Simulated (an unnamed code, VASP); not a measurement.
# ClF5 in VASP and in the unnamed code

```
CELL_PARAMETERS angstrom
12.40000 0.00000 0.00000
0.00000 11.70000 0.00000
0.00000 0.00000 11.80000
ATOMIC_POSITIONS crystal
Cl 0.50000 0.49525 0.50590
F 0.63773 0.50048 0.50055
F 0.36227 0.50048 0.50055
F 0.50000 0.60544 0.60114
F 0.50000 0.59231 0.40632
F 0.50000 0.39550 0.39994
```

Alike in both runs: functional PBE; dispersion D3(BJ); k mesh 1 × 1 × 1; occupations gaussian, width 0.01 eV; no spin polarisation.

The unnamed code relaxed the structure, and its values are those at the end. VASP's run is a single point on that final structure, the one shown.

|  | VASP | unnamed code |
| --- | --- | --- |
| version | VASP 6.6.1 | unnamed code |
| potentials or method | VASP PAW PBE potentials, release 64 (Cl, F), cutoff 520 eV | scalar-relativistic, plane waves, PAW |
| valence electrons in the cell | 42 | 42 |

The unnamed code gave:

| Item | Value |
| --- | --- |
| gap on the k mesh at the Fermi level (eV) | 3.67 |
| rms of the force components (eV/Å) | 0.001 |

Question: Which values does VASP return?

Answer: gap on the k mesh at the Fermi level (eV): 3.65; rms of the force components (eV/Å): 0.057.

Time and hardware:

|  | VASP | unnamed code |
| --- | --- | --- |
| wall time | not given | 9 s |
| run on | 1 core | 2 threads |
| processor | Intel Xeon Platinum 8259CL (Skylake/Cascade Lake) | Intel Xeon Platinum 8581C (Emerald Rapids) |
| launch command | `mpirun -np 1 vasp_gam > vasp.out` | `dft run input.yaml --threads 2 --pin off --max-ram 5120MiB --backend cpu --events-out ev --progress --plain --runs-dir out` |

Each run was timed once on a host shared with other jobs, which can slow it. The unnamed code's time covers its whole relaxation, of 4 steps. The unnamed code was a development build.
